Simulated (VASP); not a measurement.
# Si (Fd-3m) in VASP: single point with LDA

Aim: the single point of Si with LDA.

All numbers are computed with VASP 6.6.1; they aren't measurements. Logs are shortened: lines on timing, memory, paths and dates and some standing lists are left out, and cuts for length are marked.

### 1 The cell of the first run

Symmetry: Fd-3m, No. 227, cubic system. Conventional cell: a = 5.427 Å, b = 5.427 Å, c = 5.427 Å, α = 90.00°, β = 90.00°, γ = 90.00°. Si (site symmetry -43m) has 4 Si at 2.35 Å within 3.1 Å.

### 2 Single point, LDA

File INCAR:

```
SYSTEM = Si
ALGO = Normal
EDIFF = 1E-6
ENCUT = 500
GGA = CA
GGA_COMPAT = .False.
ISIF = 2
ISMEAR = 0
LASPH = .True.
LCHARG = .True.
LELF = .True.
LREAL = .False.
LVHAR = .True.
LWAVE = .False.
NBANDS = 11
NELM = 120
PREC = Accurate
SIGMA = 0.01
```

File KPOINTS:

```
k-points
0
Gamma
  4 4 4
  0 0 0
```

File POSCAR:

```
Si
1.0
    0.0000000000      2.7135600000      2.7135600000
    2.7135600000      0.0000000000      2.7135600000
    2.7135600000      2.7135600000      0.0000000000
Si
2
Direct
    0.7500000000      0.7500000000      0.7500000000
    0.5000000000      0.5000000000      0.5000000000
```

Potentials or basis: VASP PAW LDA potentials, release 64 (Si).

The run is started by

```
$ cat potpaw_LDA.64/Si/POTCAR > POTCAR
$ mpirun -np 1 vasp_std > vasp.out
```

OUTCAR:

```text
SYSTEM = Si
   EDIFF = 1E-6
   ENCUT = 500
   GGA = CA
   ISIF = 2
   ISMEAR = 0
   LASPH = .True.
   LREAL = .False.
   NELM = 120
   PREC = Accurate

 ion  position               nearest neighbor table
   1  0.750  0.750  0.750-   2 2.35   2 2.35   2 2.35   2 2.35
   2  0.500  0.500  0.500-   1 2.35   1 2.35   1 2.35   1 2.35

  LATTYP: Found a face centered cubic cell.
 ALAT       =     5.4271200000

  Lattice vectors:

 A1 = (   0.0000000000,   2.7135600000,   2.7135600000)
 A2 = (   2.7135600000,   0.0000000000,   2.7135600000)
 A3 = (   2.7135600000,   2.7135600000,   0.0000000000)

Analysis of symmetry for initial positions (statically):
[... 6 lines left out ...]

 Subroutine GETGRP returns: Found 48 space group operations
 (whereof 24 operations were pure point group operations)
 out of a pool of 48 trial point group operations.

The static configuration has the point symmetry T_d .
 The point group associated with its full space group is O_h .

Analysis of symmetry for dynamics (positions and initial velocities):
[... 6 lines left out ...]

 Subroutine GETGRP returns: Found 48 space group operations
 (whereof 24 operations were pure point group operations)
 out of a pool of 48 trial point group operations.

The dynamic configuration has the point symmetry T_d .
 The point group associated with its full space group is O_h .

 Subroutine INISYM returns: Found 48 space group operations
 (whereof 24 operations are pure point group operations),
 and found     1 'primitive' translations

----------------------------------------------------------------------------------------

                                     Primitive cell

  volume of cell :      39.9621

  direct lattice vectors                    reciprocal lattice vectors
     0.000000000  2.713560000  2.713560000    -0.184259792  0.184259792  0.184259792
     2.713560000  0.000000000  2.713560000     0.184259792 -0.184259792  0.184259792
     2.713560000  2.713560000  0.000000000     0.184259792  0.184259792 -0.184259792

  length of vectors
     3.837553354  3.837553354  3.837553354     0.319147321  0.319147321  0.319147321

  position of ions in fractional coordinates (direct lattice)
     0.750000000  0.750000000  0.750000000
     0.500000000  0.500000000  0.500000000

  ion indices of the primitive-cell ions
   primitive index   ion index
                 1           1
                 2           2

----------------------------------------------------------------------------------------

 KPOINTS: k-points

[... 56 lines left out ...]
   ISIF   =      2    stress and relaxation
   ISYM   =      2    0-nonsym 1-usesym 2-fastsym
   POTIM  = 0.5000    time-step for ionic-motion
   TEBEG  =    0.0;   TEEND  =   0.0 temperature during run
   PSTRESS=    0.0 pullay stress
   NELECT =       8.0000    total number of electrons
   NUPDOWN=      -1.0000    fix difference up-down
   EMIN   =  10.00;   EMAX   =-10.00  energy-range for DOS
   EFERMI =   0.00;   METHOD = LEGACY
   ISMEAR =     0;   SIGMA  =   0.01  broadening in eV -4-tet -1-fermi 0-gaus
   EFERMI_NEDOS =   21; number of points for ismear=-14 and -15
   IALGO  =     38    algorithm
   IMIX   =      4    mixing-type and parameters
     AMIX     =   0.40;   BMIX     =  1.00
     AMIX_MAG =   1.60;   BMIX_MAG =  1.00
  volume/ion in A,a.u.               =      19.98       134.84
  Fermi-wavevector in a.u.,A,eV,Ry     =   0.957684  1.809760 12.478691  0.917158
  Thomas-Fermi vector in A             =   2.086724
   LORBIT       =      0    0 simple, 1 ext, 2 COOP (PROOUT), +10 PAW based schemes
   GGA     = CA    functional components
   LHFCALC =     F    Hartree Fock is set to
   AEXX    =    0.0000 exact exchange contribution
   IVDW    =     0    specifies the selected vdW correction
   LEPSILON=     F    determine dielectric tensor
   LRPA    =     F    only Hartree local field effects (RPA)
 non-spin polarized calculation
 Gauss-broadening in eV      SIGMA  =   0.01
  energy-cutoff  :      500.00
  volume of cell :       39.96
 maximum number of plane-waves:      1036
   NGX = 13   NGY = 13   NGZ = 13

 number of electron       8.0000001 magnetization

 Free energy of the ion-electron system (eV)
  ---------------------------------------------------
  ext. energy  EPLUGINS =         0.00000000
  ---------------------------------------------------
  free energy    TOTEN  =       -11.71948967 eV

  energy without entropy =      -11.71948967  energy(sigma->0) =      -11.71948967

 E-fermi :   5.8794     XC(G=0):  -9.5977

 val. band max:        5.8357466846   @ k =   0.0000   0.0000   0.0000
 cond. band min:       6.4051147149   @ k =   0.5000   0.5000   0.0000
 fundamental gap:      0.5693680303
 Fermi energy:         5.8793979814

 k-point     1 :       0.0000    0.0000    0.0000
  band No.  band energies     occupation
      1      -6.1476      2.00000
      2       5.8357      2.00000
      3       5.8357      2.00000
      4       5.8357      2.00000
      5       8.3393      0.00000
      6       8.3393      0.00000
      7       8.3393      0.00000
      8       9.0661      0.00000
      9      13.4873      0.00000
     10      13.5409      0.00000
     11      13.5409      0.00000
[... 85 lines left out ...]
 k-point     8 :      -0.2500    0.5000    0.2500
  band No.  band energies     occupation
      1      -1.8214      2.00000
      2      -1.8214      2.00000
      3       1.9284      2.00000
      4       1.9284      2.00000
      5       9.9933      0.00000
      6       9.9933      0.00000
      7      10.7484      0.00000
      8      10.7484      0.00000
      9      16.3189      0.00000
     10      16.3189      0.00000
     11      18.7745      0.00000

------------------------ aborting loop because EDIFF is reached ----------------------------------------

  FORCE on cell =-STRESS in cart. coord.  units (eV):
  Direction    XX          YY          ZZ          XY          YZ          ZX
  --------------------------------------------------------------------------------------
  -------------------------------------------------------------------------------------
  Total       -0.1647402     -0.1647402     -0.1647402      0.0000000      0.0000000      0.0000000
  in kB       -6.6048341     -6.6048341     -6.6048341      0.0000000      0.0000000      0.0000000
  external PRESSURE =      -6.6048341 kB  Pullay stress =       0.0000000 kB

 VOLUME and BASIS-vectors are now :
 -----------------------------------------------------------------------------
  energy-cutoff  :      500.00
  volume of cell :       39.96
      direct lattice vectors                 reciprocal lattice vectors
     0.000000000  2.713560000  2.713560000    -0.184259792  0.184259792  0.184259792
     2.713560000  0.000000000  2.713560000     0.184259792 -0.184259792  0.184259792
     2.713560000  2.713560000  0.000000000     0.184259792  0.184259792 -0.184259792

 POSITION                                       TOTAL-FORCE (eV/Angst)
 -----------------------------------------------------------------------------------
      4.07034      4.07034      4.07034         0.000000      0.000000      0.000000
      2.71356      2.71356      2.71356        -0.000000      0.000000     -0.000000
 -----------------------------------------------------------------------------------
    total drift:                                0.000000      0.000000     -0.000000

  FREE ENERGIE OF THE ION-ELECTRON SYSTEM (eV)
  ---------------------------------------------------
  free  energy   TOTEN  =       -11.7194896714 eV

  energy  without entropy=      -11.7194896714  energy(sigma->0) =      -11.71948967
```

It took 7.7 s on 1 thread of AMD EPYC 7R13, shared host; peak memory 0.1 GiB.

What came out:

```
Free energy            : -11.7195 eV
Pressure               : -0.7 GPa
Band gap on the k mesh : 0.57 eV, indirect (least direct gap 2.50 eV)
```

Levels at points of the mesh, in eV from the valence-band top:
```tsv
k point	band 1	band 2	band 3	band 4	band 5	band 6	band 7	band 8	band 9
(0.00, 0.00, 0.00)	-11.98	0.00	0.00	0.00	2.50	2.50	2.50	3.23	7.65
(0.50, 0.00, 0.00)	-9.63	-7.02	-1.20	-1.20	1.42	3.26	3.26	7.48	10.50
(0.50, 0.50, 0.00)	-7.83	-7.83	-2.87	-2.87	0.57	0.57	9.98	9.98	10.92
```

Caveat: the k points lie up to 0.50 Å⁻¹ apart.
